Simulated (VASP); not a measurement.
Wanted: the native input for a VASP 6.6.1 run.

* Task: single point
* Functional: LDA
* Potentials or basis: VASP PAW LDA potentials, release 64 (In_d, P)
* Cutoff: 400 eV
* k mesh: 9 × 9 × 1
* Occupations: gaussian, width 0.02 eV
* Spin: no spin polarisation
* Dipole correction: yes
* Further INCAR settings: ALGO = Normal; EDIFF = 1e-06; NBANDS = 16; NELMDL = -8

The structure of InP lies in POSCAR:

```
InP
1.0
    4.2120000000      0.0000000000      0.0000000000
   -2.1060000000      3.6476990007      0.0000000000
    0.0000000000      0.0000000000     28.0000000000
In P
1 1
Direct
    0.3333333333      0.6666666667      0.5000000000
    0.6666666667      0.3333333333      0.5000000000
```

The input as run:

INCAR

```
SYSTEM = InP
PREC     = Accurate       ! precision mode
ENCUT    = 400            ! plane-wave cutoff, eV
EDIFF    = 1E-6           ! SCF threshold, eV
ISMEAR   = 0              ! smearing method
SIGMA    = 0.02           ! smearing width, eV
LREAL    = .FALSE.        ! projectors in reciprocal space
LASPH    = .TRUE.         ! aspherical terms in the spheres
NELM     = 120            ! most SCF steps
ALGO     = Normal         ! electronic algorithm
ISIF     = 2              ! what is computed and relaxed
LWAVE    = .FALSE.        ! write WAVECAR
LCHARG   = .FALSE.        ! write CHGCAR
LDIPOL   = .TRUE.       
IDIPOL   = 3            
DIPOL    = 0.5 0.5 0.500
GGA      = CA             ! functional
NBANDS   = 16             ! bands
GGA_COMPAT= .FALSE.      
NELMDL   = -8
```

KPOINTS

```
Automatic mesh
0
G
  9 9 1
  0 0 0
```

Potentials or basis: VASP PAW LDA potentials, release 64 (In_d, P).

Command:

```sh
$ cat potpaw_LDA.64/In_d/POTCAR potpaw_LDA.64/P/POTCAR > POTCAR
$ mpirun -np 1 vasp_std > vasp.out
```

It gave:

| Item | Value |
| --- | --- |
| Band gap on the k mesh | 0.40 eV (least direct gap 1.01 eV) |

Caveat: semilocal functionals underestimate gaps, and a narrow one can read as zero; spin-orbit coupling is left out, which moves the levels of the heavy elements.

Run time: 110 s on 1 thread of Intel Xeon 8481C, with other jobs on the host, peak memory 0.32 GiB.
